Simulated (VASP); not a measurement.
# MgO (Fm-3m) in VASP: a series of runs, part 2 of 3

VASP 6.6.1. Earlier steps stand in the parts before.

## (3) Single point, r2SCAN

This run uses another cell than the first one, of 8.31 Å³/atom.

POSCAR

```
MgO
1.0
    0.0000000000      2.0259080155      2.0259080155
    2.0259080155      0.0000000000      2.0259080155
    2.0259080155      2.0259080155      0.0000000000
Mg O
1 1
Direct
    0.0000000000      0.0000000000      0.0000000000
    0.5000000000      0.5000000000      0.5000000000
```

INCAR.step1

```
PREC     = Accurate       # precision mode
ENCUT    = 660            # plane-wave cutoff, eV
ISMEAR   = 0              # smearing method
SIGMA    = 0.01           # smearing width, eV
LREAL    = F              # projectors in reciprocal space
LASPH    = T              # aspherical terms in the spheres
NELM     = 120            # most SCF steps
NBANDS   = 11             # bands
GGA      = PE             # functional
ALGO     = Normal         # electronic algorithm
EDIFF    = 1E-5           # SCF threshold, eV
LWAVE    = T              # write WAVECAR
LCHARG   = F              # write CHGCAR
GGA_COMPAT= F
```

INCAR.step2

```
PREC     = Accurate       # precision mode
ENCUT    = 660            # plane-wave cutoff, eV
EDIFF    = 1E-6           # SCF threshold, eV
ISMEAR   = 0              # smearing method
SIGMA    = 0.01           # smearing width, eV
LREAL    = F              # projectors in reciprocal space
LASPH    = T              # aspherical terms in the spheres
NELM     = 120            # most SCF steps
ALGO     = Normal         # electronic algorithm
ISIF     = 2              # what is computed and relaxed
LWAVE    = F              # write WAVECAR
LCHARG   = F              # write CHGCAR
METAGGA  = R2SCAN         # meta-GGA
LMIXTAU  = T            
NBANDS   = 11             # bands
ISTART   = 1            
GGA_COMPAT= F
```

KPOINTS

```
regular mesh
0
Gamma
  10 10 10
```

Potentials or basis: VASP PAW PBE potentials, release 64 (Mg, O).

Started as:

```sh
$ cat potpaw_PBE.64/Mg/POTCAR potpaw_PBE.64/O/POTCAR > POTCAR
$ cp INCAR.step1 INCAR
$ mpirun -np 1 vasp_std > vasp.out
$ cp INCAR.step2 INCAR
$ mpirun -np 1 vasp_std > vasp.out
```

OUTCAR:

```text
PREC = Accurate
   ENCUT = 660
   EDIFF = 1E-6
   ISMEAR = 0
   LREAL = F
   LASPH = T
   NELM = 120
   ISIF = 2
   METAGGA = R2SCAN
   ISTART = 1

 ion  position               nearest neighbor table
   1  0.000  0.000  0.000-   2 2.03   2 2.03   2 2.03   2 2.03   2 2.03   2 2.03
   2  0.500  0.500  0.500-   1 2.03   1 2.03   1 2.03   1 2.03   1 2.03   1 2.03

  LATTYP: Found a face centered cubic cell.
 ALAT       =     4.0518160310

  Lattice vectors:

 A1 = (   0.0000000000,   2.0259080155,   2.0259080155)
 A2 = (   2.0259080155,   0.0000000000,   2.0259080155)
 A3 = (   2.0259080155,   2.0259080155,   0.0000000000)

Analysis of symmetry for initial positions (statically):
=====================================================================
 Subroutine PRICEL returns:
 Original cell was already a primitive cell.

 Routine SETGRP: Setting up the symmetry group for a
 face centered cubic supercell.

 Subroutine GETGRP returns: Found 48 space group operations
 (whereof 48 operations were pure point group operations)
 out of a pool of 48 trial point group operations.

The static configuration has the point symmetry O_h .

Analysis of symmetry for dynamics (positions and initial velocities):
=====================================================================
 Subroutine PRICEL returns:
 Original cell was already a primitive cell.

 Routine SETGRP: Setting up the symmetry group for a
 face centered cubic supercell.

 Subroutine GETGRP returns: Found 48 space group operations
 (whereof 48 operations were pure point group operations)
 out of a pool of 48 trial point group operations.

The dynamic configuration has the point symmetry O_h .

 Subroutine INISYM returns: Found 48 space group operations
 (whereof 48 operations are pure point group operations),
 and found     1 'primitive' translations

----------------------------------------------------------------------------------------

                                     Primitive cell

  volume of cell :      16.6299

  direct lattice vectors                    reciprocal lattice vectors
     0.000000000  2.025908016  2.025908016    -0.246802913  0.246802913  0.246802913
     2.025908016  0.000000000  2.025908016     0.246802913 -0.246802913  0.246802913
     2.025908016  2.025908016  0.000000000     0.246802913  0.246802913 -0.246802913

  length of vectors
     2.865066592  2.865066592  2.865066592     0.427475185  0.427475185  0.427475185

  position of ions in fractional coordinates (direct lattice)
     0.000000000  0.000000000  0.000000000
     0.500000000  0.500000000  0.500000000

  ion indices of the primitive-cell ions
   primitive index   ion index
                 1           1
                 2           2

----------------------------------------------------------------------------------------

 KPOINTS: regular mesh

Automatic generation of k-mesh.
 Grid dimensions read from file:
 generate k-points for:   10   10   10

 Generating k-lattice:

  Cartesian coordinates                     Fractional coordinates (reciprocal lattice)
    -0.024680291  0.024680291  0.024680291     0.100000000  0.000000000  0.000000000
     0.024680291 -0.024680291  0.024680291     0.000000000  0.100000000  0.000000000
     0.024680291  0.024680291 -0.024680291     0.000000000  0.000000000  0.100000000

  Length of vectors
     0.042747519  0.042747519  0.042747519

  Shift w.r.t. Gamma in fractional coordinates (k-lattice)
     0.000000000  0.000000000  0.000000000

 Subroutine IBZKPT returns following result:
 ===========================================

 Found     47 irreducible k-points:

 Following reciprocal coordinates:
            Coordinates               Weight
  0.000000  0.000000  0.000000      1.000000
  0.100000  0.000000  0.000000      8.000000
  0.200000  0.000000  0.000000      8.000000
  0.300000  0.000000  0.000000      8.000000
  0.400000  0.000000  0.000000      8.000000
  0.500000  0.000000  0.000000      4.000000
[... 16 lines left out ...]
  0.300000  0.300000  0.000000      6.000000
  0.400000  0.300000  0.000000     24.000000
 [... further k-points ...]
   k-points           NKPTS =     47   k-points in BZ     NKDIM =     47   number of bands    NBANDS=     11
   number of dos      NEDOS =    301   number of ions     NIONS =      2
   total plane-waves  NPLWV =  13824
   dimension x,y,z NGX =    24 NGY =   24 NGZ =   24
   dimension x,y,z NGXF=    48 NGYF=   48 NGZF=   48
   ions per type =               1   1
   NGX,Y,Z   is equivalent  to a cutoff of  13.93, 13.93, 13.93 a.u.
   NGXF,Y,Z  is equivalent  to a cutoff of  27.85, 27.85, 27.85 a.u.
 SYSTEM =  unknown system
   PREC   = accura    normal or accurate (medium, high low for compatibility)
   ISTART =      1    job   : 0-new  1-cont  2-samecut
   ICHARG =      0    charge: 1-file 2-atom 10-const
   ISPIN  =      1    spin polarized calculation?
   LNONCOLLINEAR =      F non collinear calculations
   LSORBIT =      F    spin-orbit coupling
   LASPH  =      T    aspherical Exc in radial PAW
   ENCUT  =  660.0 eV  48.51 Ry    6.96 a.u.   6.00  6.00  6.00*2*pi/ulx,y,z
   NELM   =    120;   NELMIN=  2; NELMDL=  0     # of ELM steps
   EDIFF  = 0.1E-05   stopping-criterion for ELM
   LREAL  =      F    real-space projection
   EDIFFG = 0.1E-04   stopping-criterion for IOM
   NSW    =      0    number of steps for IOM
   IBRION =     -1    ionic relax: 0-MD 1-quasi-New 2-CG
   NFREE  =      0    steps in history (QN), initial steepest desc. (CG)
   ISIF   =      2    stress and relaxation
   ISYM   =      2    0-nonsym 1-usesym 2-fastsym
   POTIM  = 0.5000    time-step for ionic-motion
   TEBEG  =    0.0;   TEEND  =   0.0 temperature during run
   PSTRESS=    0.0 pullay stress
   NELECT =       8.0000    total number of electrons
   NUPDOWN=      -1.0000    fix difference up-down
   EMIN   =  10.00;   EMAX   =-10.00  energy-range for DOS
   EFERMI =   0.00;   METHOD = LEGACY
   ISMEAR =     0;   SIGMA  =   0.01  broadening in eV -4-tet -1-fermi 0-gaus
   EFERMI_NEDOS =   21; number of points for ismear=-14 and -15
   IALGO  =     38    algorithm
   IMIX   =      4    mixing-type and parameters
     AMIX     =   0.40;   BMIX     =  1.00
     AMIX_MAG =   1.60;   BMIX_MAG =  1.00
  volume/ion in A,a.u.               =       8.31        56.11
  Fermi-wavevector in a.u.,A,eV,Ry     =   1.282749  2.424045 22.387647  1.645446
  Thomas-Fermi vector in A             =   2.415043
   LORBIT       =      0    0 simple, 1 ext, 2 COOP (PROOUT), +10 PAW based schemes
   METAGGA = R2SCAN    functional components
   LHFCALC =     F    Hartree Fock is set to
   AEXX    =    0.0000 exact exchange contribution
   IVDW    =     0    specifies the selected vdW correction
   LEPSILON=     F    determine dielectric tensor
   LRPA    =     F    only Hartree local field effects (RPA)
 non-spin polarized calculation
 Gauss-broadening in eV      SIGMA  =   0.01
  energy-cutoff  :      660.00
  volume of cell :       16.63
 maximum number of plane-waves:       656
   NGX = 13   NGY = 13   NGZ = 13

 number of electron       7.9999999 magnetization

 Free energy of the ion-electron system (eV)
  ---------------------------------------------------
  ext. energy  EPLUGINS =         0.00000000
  ---------------------------------------------------
  free energy    TOTEN  =       -16.05083069 eV

  energy without entropy =      -16.05083069  energy(sigma->0) =      -16.05083069

 E-fermi :   3.8153     XC(G=0): -12.2044

 val. band max:        3.6848224098   @ k =   0.0000   0.0000   0.0000
 cond. band min:      10.5606267584   @ k =   0.0000   0.0000   0.0000
 fundamental gap:      6.8758043486
 Fermi energy:         3.8153077991

 k-point     1 :       0.0000    0.0000    0.0000
  band No.  band energies     occupation
      1     -15.1508      2.00000
      2       3.6848      2.00000
      3       3.6848      2.00000
      4       3.6848      2.00000
      5      10.5606      0.00000
      6      21.2051      0.00000
      7      21.2051      0.00000
      8      21.2051      0.00000
      9      25.7007      0.00000
     10      27.5974      0.00000
     11      27.5974      0.00000
[... 309 lines left out ...]
 k-point    24 :       0.4000    0.3000    0.0000
  band No.  band energies     occupation
      1     -13.6669      2.00000
      2      -0.2982      2.00000
      3       2.1880      2.00000
      4       2.4325      2.00000
      5      14.9305      0.00000
      6      15.8235      0.00000
      7      19.8059      0.00000
      8      24.7933      0.00000
      9      25.0481      0.00000
     10      31.4959      0.00000
     11      34.7047      0.00000

 [... further k-points ...]
[... 5 lines left out ...]
  --------------------------------------------------------------------------------------
  -------------------------------------------------------------------------------------
  Total        2.2587918      2.2587918      2.2587918     -0.0000000      0.0000000     -0.0000000
  in kB      217.6194034    217.6194034    217.6194034     -0.0000000      0.0000000     -0.0000000
  external PRESSURE =     217.6194034 kB  Pullay stress =       0.0000000 kB

 VOLUME and BASIS-vectors are now :
 -----------------------------------------------------------------------------
  energy-cutoff  :      660.00
  volume of cell :       16.63
      direct lattice vectors                 reciprocal lattice vectors
     0.000000000  2.025908016  2.025908016    -0.246802913  0.246802913  0.246802913
     2.025908016  0.000000000  2.025908016     0.246802913 -0.246802913  0.246802913
     2.025908016  2.025908016  0.000000000     0.246802913  0.246802913 -0.246802913

 POSITION                                       TOTAL-FORCE (eV/Angst)
 -----------------------------------------------------------------------------------
      0.00000      0.00000      0.00000         0.000000      0.000000      0.000000
      2.02591      2.02591      2.02591        -0.000000     -0.000000     -0.000000
 -----------------------------------------------------------------------------------
    total drift:                               -0.000000     -0.000000      0.000000

  FREE ENERGIE OF THE ION-ELECTRON SYSTEM (eV)
  ---------------------------------------------------
  free  energy   TOTEN  =       -16.0508306890 eV

  energy  without entropy=      -16.0508306890  energy(sigma->0) =      -16.05083069
```

It took 30 s on 1 thread of Intel Xeon (Emerald Rapids), shared host; peak memory 0.15 GiB.

Results:

| Quantity | Value |
| --- | --- |
| Free energy | -16.0508 eV |
| Pressure | 21.8 GPa |
| Band gap on the k mesh | 6.88 eV |

Caveat: the cell stands under pressure; the PAW data sets were made with another functional, which shifts forces and pressure a little.

(Part 2 of 3 ends here.)
